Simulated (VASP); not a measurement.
# Ga27BiP26 (a cell with a defect) in VASP: single point with PBE

Aim: the single point of Ga27BiP26 (a cell with a defect) with PBE.

Everything below comes from runs of VASP 6.6.1. Logs are shortened: lines on timing, memory, paths and dates and some standing lists are left out, and cuts for length are marked.

## (1) The cell of the first run

The cell holds a defect, 54 atoms: a = 11.562 Å, b = 11.562 Å, c = 11.562 Å, α = 60.00°, β = 60.00°, γ = 60.00°.

## (2) Single point, PBE

The input, INCAR:

```
PREC = Accurate
ENCUT = 520
EDIFF = 1E-6
ISMEAR = -1
SIGMA = 0.01
LREAL = Auto
LASPH = T
NELM = 80
ALGO = Normal
ISIF = 2
LWAVE = F
LCHARG = T
GGA = PE
LELF = T
LVHAR = T
NBANDS = 281
LUSENCCL = F
```

The input, KPOINTS:

```
regular mesh
0
Gamma
  3 3 3
```

The input, POSCAR:

```
Ga27BiP26
1.0
    0.0000000000      8.1757500000      8.1757500000
    8.1757500000      0.0000000000      8.1757500000
    8.1757500000      8.1757500000      0.0000000000
Ga Bi P
27 1 26
Direct
   -0.0079375579     -0.0079375579     -0.0079375579
   -0.0079375579     -0.0079375579      0.3571460071
    0.0002048817      0.0002048817      0.6664617850
   -0.0079375579      0.3571460071     -0.0079375579
   -0.0007269454      0.3335953741      0.3335953741
   -0.0007269454      0.3335953741      0.6668695305
    0.0002048817      0.6664617850      0.0002048817
   -0.0007269454      0.6668695305      0.3335953741
    0.0002048817      0.6664617850      0.6664617850
    0.3571460071     -0.0079375579     -0.0079375579
    0.3335953741     -0.0007269454      0.3335953741
    0.3335953741     -0.0007269454      0.6668695305
    0.3335953741      0.3335953741     -0.0007269454
    0.3333333333      0.3333333333      0.3333333333
    0.3335953741      0.3335953741      0.6668695305
    0.3335953741      0.6668695305     -0.0007269454
    0.3335953741      0.6668695305      0.3335953741
    0.3327749289      0.6668528015      0.6668528015
    0.6664617850      0.0002048817      0.0002048817
    0.6668695305     -0.0007269454      0.3335953741
    0.6664617850      0.0002048817      0.6664617850
    0.6668695305      0.3335953741     -0.0007269454
    0.6668695305      0.3335953741      0.3335953741
    0.6668528015      0.3327749289      0.6668528015
    0.6664617850      0.6664617850      0.0002048817
    0.6668528015      0.6668528015      0.3327749289
    0.6668528015      0.6668528015      0.6668528015
    0.0833333333      0.0833333333      0.0833333333
    0.0836823605      0.0836823605      0.4197076217
    0.0836823605      0.0836823605      0.7462609907
    0.0836823605      0.4197076217      0.0836823605
    0.0832466154      0.4166955726      0.4166955726
    0.0836823605      0.4197076217      0.7462609907
    0.0836823605      0.7462609907      0.0836823605
    0.0836823605      0.7462609907      0.4197076217
    0.0828282571      0.7501683587      0.7501683587
    0.4197076217      0.0836823605      0.0836823605
    0.4166955726      0.0832466154      0.4166955726
    0.4197076217      0.0836823605      0.7462609907
    0.4166955726      0.4166955726      0.0832466154
    0.4166955726      0.4166955726      0.4166955726
    0.4169276575      0.4169276575      0.7497390092
    0.4197076217      0.7462609907      0.0836823605
    0.4169276575      0.7497390092      0.4169276575
    0.4169276575      0.7497390092      0.7497390092
    0.7462609907      0.0836823605      0.0836823605
    0.7462609907      0.0836823605      0.4197076217
    0.7501683587      0.0828282571      0.7501683587
    0.7462609907      0.4197076217      0.0836823605
    0.7497390092      0.4169276575      0.4169276575
    0.7497390092      0.4169276575      0.7497390092
    0.7501683587      0.7501683587      0.0828282571
    0.7497390092      0.7497390092      0.4169276575
    0.7501683587      0.7501683587      0.7501683587
```

Potentials or basis: VASP PAW PBE potentials, release 64 (Ga_d, Bi_d, P).

Started as:

```
$ cat potpaw_PBE.64/Ga_d/POTCAR potpaw_PBE.64/Bi_d/POTCAR potpaw_PBE.64/P/POTCAR > POTCAR
$ mpirun -np 1 vasp_std > vasp.out
```

OUTCAR:

```text
PREC = Accurate
   ENCUT = 520
   EDIFF = 1E-6
   ISMEAR = -1
   LREAL = Auto
   LASPH = T
   NELM = 80
   ISIF = 2
   GGA = PE

 ion  position               nearest neighbor table
   1  0.992  0.992  0.992-  30 2.33  34 2.33  46 2.33  28 2.58
   2  0.992  0.992  0.357-  29 2.33  35 2.33  47 2.33  28 2.58
   3  0.000  0.000  0.666-  30 2.33  29 2.33  36 2.36  48 2.36
   4  0.992  0.357  0.992-  31 2.33  33 2.33  49 2.33  28 2.58
   5  0.999  0.334  0.334-  50 2.36  31 2.36  29 2.36  32 2.36
   6  0.999  0.334  0.667-  51 2.36  30 2.36  33 2.36  32 2.36
[... 46 lines left out ...]
  53  0.750  0.750  0.417-   8 2.36  20 2.36  26 2.36  27 2.36
  54  0.750  0.750  0.750-  27 2.36  21 2.36  25 2.36   9 2.36

  LATTYP: Found a face centered cubic cell.
 ALAT       =    16.3515000000

  Lattice vectors:

 A1 = (   0.0000000000,   8.1757500000,   8.1757500000)
 A2 = (   8.1757500000,   0.0000000000,   8.1757500000)
 A3 = (   8.1757500000,   8.1757500000,   0.0000000000)

Analysis of symmetry for initial positions (statically):
=====================================================================
 Subroutine PRICEL returns:
 Original cell was already a primitive cell.

 Routine SETGRP: Setting up the symmetry group for a
 face centered cubic supercell.

 Subroutine GETGRP returns: Found 24 space group operations
 (whereof  6 operations were pure point group operations)
 out of a pool of 48 trial point group operations.

The static configuration has the point symmetry C_3v.
 The point group associated with its full space group is T_d .

Analysis of symmetry for dynamics (positions and initial velocities):
=====================================================================
 Subroutine PRICEL returns:
 Original cell was already a primitive cell.

 Routine SETGRP: Setting up the symmetry group for a
 face centered cubic supercell.

 Subroutine GETGRP returns: Found 24 space group operations
 (whereof  6 operations were pure point group operations)
 out of a pool of 48 trial point group operations.

The dynamic configuration has the point symmetry C_3v.
 The point group associated with its full space group is T_d .

 Subroutine INISYM returns: Found 24 space group operations
 (whereof  6 operations are pure point group operations),
 and found     1 'primitive' translations

----------------------------------------------------------------------------------------

                                     Primitive cell

  volume of cell :    1092.9815

  direct lattice vectors                    reciprocal lattice vectors
     0.000000000  8.175750000  8.175750000    -0.061156469  0.061156469  0.061156469
     8.175750000  0.000000000  8.175750000     0.061156469 -0.061156469  0.061156469
     8.175750000  8.175750000  0.000000000     0.061156469  0.061156469 -0.061156469

  length of vectors
    11.562256533 11.562256533 11.562256533     0.105926111  0.105926111  0.105926111

  position of ions in fractional coordinates (direct lattice)
     0.992062442  0.992062442  0.992062442
     0.992062442  0.992062442  0.357146007
     0.000204882  0.000204882  0.666461785
     0.992062442  0.357146007  0.992062442
     0.999273055  0.333595374  0.333595374
     0.999273055  0.333595374  0.666869531
[... 46 lines left out ...]
     0.749739009  0.749739009  0.416927657
     0.750168359  0.750168359  0.750168359

  ion indices of the primitive-cell ions
   primitive index   ion index
                 1           1
                 2           2
                 3           3
                 4           4
                 5           5
                 6           6
[... 46 lines left out ...]
                53          53
                54          54

----------------------------------------------------------------------------------------

 KPOINTS: regular mesh

Automatic generation of k-mesh.
 Grid dimensions read from file:
 generate k-points for:    3    3    3

 Generating k-lattice:

  Cartesian coordinates                     Fractional coordinates (reciprocal lattice)
    -0.020385490  0.020385490  0.020385490     0.333333333  0.000000000  0.000000000
     0.020385490 -0.020385490  0.020385490     0.000000000  0.333333333  0.000000000
     0.020385490  0.020385490 -0.020385490     0.000000000  0.000000000  0.333333333

  Length of vectors
     0.035308704  0.035308704  0.035308704

  Shift w.r.t. Gamma in fractional coordinates (k-lattice)
     0.000000000  0.000000000  0.000000000

 Subroutine IBZKPT returns following result:
 ===========================================

 Found      4 irreducible k-points:

 Following reciprocal coordinates:
            Coordinates               Weight
  0.000000  0.000000  0.000000      1.000000
  0.333333  0.000000  0.000000      8.000000
  0.333333  0.333333  0.000000      6.000000
 -0.333333  0.333333  0.000000     12.000000
   k-points           NKPTS =      4   k-points in BZ     NKDIM =      4   number of bands    NBANDS=    281
   number of dos      NEDOS =    301   number of ions     NIONS =     54
   total plane-waves  NPLWV = 729000
   dimension x,y,z NGX =    90 NGY =   90 NGZ =   90
   dimension x,y,z NGXF=   180 NGYF=  180 NGZF=  180
   ions per type =              27   1  26
   NGX,Y,Z   is equivalent  to a cutoff of  12.94, 12.94, 12.94 a.u.
   NGXF,Y,Z  is equivalent  to a cutoff of  25.88, 25.88, 25.88 a.u.
 SYSTEM =  unknown system
   PREC   = accura    normal or accurate (medium, high low for compatibility)
   ISTART =      0    job   : 0-new  1-cont  2-samecut
   ICHARG =      2    charge: 1-file 2-atom 10-const
   ISPIN  =      1    spin polarized calculation?
   LNONCOLLINEAR =      F non collinear calculations
   LSORBIT =      F    spin-orbit coupling
   LASPH  =      T    aspherical Exc in radial PAW
   ENCUT  =  520.0 eV  38.22 Ry    6.18 a.u.  21.50 21.50 21.50*2*pi/ulx,y,z
   NELM   =     80;   NELMIN=  2; NELMDL= -5     # of ELM steps
   EDIFF  = 0.1E-05   stopping-criterion for ELM
   LREAL  =      T    real-space projection
   EDIFFG = 0.1E-04   stopping-criterion for IOM
   NSW    =      0    number of steps for IOM
   IBRION =     -1    ionic relax: 0-MD 1-quasi-New 2-CG
   NFREE  =      0    steps in history (QN), initial steepest desc. (CG)
   ISIF   =      2    stress and relaxation
   ISYM   =      2    0-nonsym 1-usesym 2-fastsym
   POTIM  = 0.5000    time-step for ionic-motion
   TEBEG  =    0.0;   TEEND  =   0.0 temperature during run
   PSTRESS=    0.0 pullay stress
   NELECT =     496.0000    total number of electrons
   NUPDOWN=      -1.0000    fix difference up-down
   EMIN   =  10.00;   EMAX   =-10.00  energy-range for DOS
   EFERMI =   0.00;   METHOD = LEGACY
   ISMEAR =    -1;   SIGMA  =   0.01  broadening in eV -4-tet -1-fermi 0-gaus
   EFERMI_NEDOS =   21; number of points for ismear=-14 and -15
   IALGO  =     38    algorithm
   IMIX   =      4    mixing-type and parameters
     AMIX     =   0.40;   BMIX     =  1.00
     AMIX_MAG =   1.60;   BMIX_MAG =  1.00
  volume/ion in A,a.u.               =      20.24       136.59
  Fermi-wavevector in a.u.,A,eV,Ry     =   1.258050  2.377369 21.533791  1.582689
  Thomas-Fermi vector in A             =   2.391678
   LORBIT       =      0    0 simple, 1 ext, 2 COOP (PROOUT), +10 PAW based schemes
   GGA     = PE    functional components
   LHFCALC =     F    Hartree Fock is set to
   AEXX    =    0.0000 exact exchange contribution
   IVDW    =     0    specifies the selected vdW correction
   LEPSILON=     F    determine dielectric tensor
   LRPA    =     F    only Hartree local field effects (RPA)
 non-spin polarized calculation
  energy-cutoff  :      520.00
  volume of cell :     1092.98
 maximum number of plane-waves:     29603
 NGX is ok and might be reduce to    90

 number of electron     495.9999777 magnetization

 Free energy of the ion-electron system (eV)
  ---------------------------------------------------
  ext. energy  EPLUGINS =         0.00000000
  ---------------------------------------------------
  free energy    TOTEN  =      -242.52194303 eV

  energy without entropy =     -242.52194303  energy(sigma->0) =     -242.52194303

 E-fermi :   5.3213     XC(G=0):  -9.8897

 val. band max:        5.0271453492   @ k =   0.0000   0.0000   0.0000
 cond. band min:       6.3638335253   @ k =   0.3333   0.3333   0.0000
 fundamental gap:      1.3366881761
 Fermi energy:         5.3213384188

 k-point     1 :       0.0000    0.0000    0.0000
  band No.  band energies     occupation
      1     -16.7310      2.00000
      2     -16.7310      2.00000
      3     -16.7310      2.00000
      4     -16.6682      2.00000
      5     -16.6682      2.00000
      6      -9.8969      2.00000
[... 252 lines left out ...]
    259       6.6456      0.00000
    260       6.7763      0.00000

 k-point     2 :       0.3333    0.0000    0.0000
  band No.  band energies     occupation
      1     -16.7310      2.00000
      2     -16.7309      2.00000
      3     -16.7309      2.00000
      4     -16.6682      2.00000
      5     -16.6682      2.00000
      6      -9.9009      2.00000
[... 252 lines left out ...]
    259       7.2056      0.00000
    260       7.3070      0.00000

 k-point     3 :       0.3333    0.3333    0.0000
  band No.  band energies     occupation
      1     -16.7310      2.00000
      2     -16.7309      2.00000
      3     -16.7309      2.00000
      4     -16.6682      2.00000
      5     -16.6682      2.00000
      6      -9.9062      2.00000
[... 252 lines left out ...]
    259       7.4863      0.00000
    260       7.5003      0.00000

 k-point     4 :      -0.3333    0.3333    0.0000
  band No.  band energies     occupation
      1     -16.7310      2.00000
      2     -16.7310      2.00000
      3     -16.7310      2.00000
      4     -16.6682      2.00000
      5     -16.6682      2.00000
      6      -9.9057      2.00000
[... 252 lines left out ...]
    259       7.6835      0.00000
    260       7.7050      0.00000
 [bands above 260 left out]

------------------------ aborting loop because EDIFF is reached ----------------------------------------

  FORCE on cell =-STRESS in cart. coord.  units (eV):
  Direction    XX          YY          ZZ          XY          YZ          ZX
  --------------------------------------------------------------------------------------
  -------------------------------------------------------------------------------------
  Total       26.9103761     26.9103761     26.9103761      0.0000000     -0.0000000     -0.0000000
  in kB       39.4473238     39.4473238     39.4473238      0.0000000     -0.0000000     -0.0000000
  external PRESSURE =      39.4473238 kB  Pullay stress =       0.0000000 kB

 VOLUME and BASIS-vectors are now :
 -----------------------------------------------------------------------------
  energy-cutoff  :      520.00
  volume of cell :     1092.98
      direct lattice vectors                 reciprocal lattice vectors
     0.000000000  8.175750000  8.175750000    -0.061156469  0.061156469  0.061156469
     8.175750000  0.000000000  8.175750000     0.061156469 -0.061156469  0.061156469
     8.175750000  8.175750000  0.000000000     0.061156469  0.061156469 -0.061156469

 POSITION                                       TOTAL-FORCE (eV/Angst)
 -----------------------------------------------------------------------------------
     16.22171     16.22171     16.22171        -0.002161     -0.002161     -0.002161
     11.03079     11.03079     16.22171         0.002161      0.002161     -0.002161
      5.45050      5.45050      0.00335        -0.000000     -0.000000      0.006761
     11.03079     16.22171     11.03079         0.002161     -0.002161      0.002161
      5.45478     10.89720     10.89720         0.002307     -0.000895     -0.000895
      8.17955     13.62197     10.89720         0.000895     -0.002307     -0.000895
[... 46 lines left out ...]
      9.53838      9.53838     12.25936        -0.000000      0.000000      0.003051
     12.26638     12.26638     12.26638        -0.005797     -0.005797     -0.005797
 -----------------------------------------------------------------------------------
    total drift:                                0.000041      0.000041      0.000041

  FREE ENERGIE OF THE ION-ELECTRON SYSTEM (eV)
  ---------------------------------------------------
  free  energy   TOTEN  =      -242.5219430332 eV

  energy  without entropy=     -242.5219430332  energy(sigma->0) =     -242.52194303
```

Run time: 3.5 min. Hardware: 1 × NVIDIA H100 80GB with 1 thread of Intel Xeon 8481C, shared host; peak memory 2.3 GiB.

What came out:

```yaml
Free_energy: -242.5219 eV
Pressure: 3.9 GPa
Largest_force: 0.012 eV/Å
Band_gap_on_the_k_mesh: 1.34 eV
```

Forces in eV/Å, atoms in the order of the input:
```
Ga  -0.002 -0.002 -0.002
Ga   0.002  0.002 -0.002
Ga   0.000  0.000  0.007
Ga   0.002 -0.002  0.002
Ga   0.002 -0.001 -0.001
Ga   0.001 -0.002 -0.001
Ga   0.000  0.007  0.000
Ga   0.001 -0.001 -0.002
Ga  -0.007  0.000  0.000
Ga  -0.002  0.002  0.002
Ga  -0.001  0.002 -0.001
Ga  -0.002  0.001 -0.001
Ga  -0.001 -0.001  0.002
Ga   0.000  0.000  0.000
Ga   0.001  0.001  0.002
Ga  -0.002 -0.001  0.001
Ga   0.001  0.002  0.001
Ga   0.007 -0.007 -0.007
Ga   0.007  0.000  0.000
Ga  -0.001  0.001 -0.002
Ga   0.000 -0.007  0.000
Ga  -0.001 -0.002  0.001
Ga   0.002  0.001  0.001
Ga  -0.007  0.007 -0.007
Ga   0.000  0.000 -0.007
Ga  -0.007 -0.007  0.007
Ga   0.007  0.007  0.007
Bi   0.000  0.000  0.000
P    0.002  0.002 -0.006
P   -0.002 -0.002 -0.006
P    0.002 -0.006  0.002
P   -0.002  0.002  0.002
P    0.006 -0.002  0.002
P   -0.002 -0.006 -0.002
P    0.006  0.002 -0.002
P   -0.006  0.006  0.006
P   -0.006  0.002  0.002
P    0.002 -0.002  0.002
P   -0.002  0.006  0.002
P    0.002  0.002 -0.002
P   -0.002 -0.002 -0.002
P    0.000  0.000 -0.003
P   -0.002  0.002  0.006
P    0.000 -0.003  0.000
P    0.003  0.000  0.000
P   -0.006 -0.002 -0.002
P    0.002  0.006 -0.002
P    0.006 -0.006  0.006
P    0.002 -0.002  0.006
P   -0.003  0.000  0.000
P    0.000  0.003  0.000
P    0.006  0.006 -0.006
P    0.000  0.000  0.003
P   -0.006 -0.006 -0.006
```

Caveat: spin-orbit coupling is left out, which moves the levels of the heavy elements.
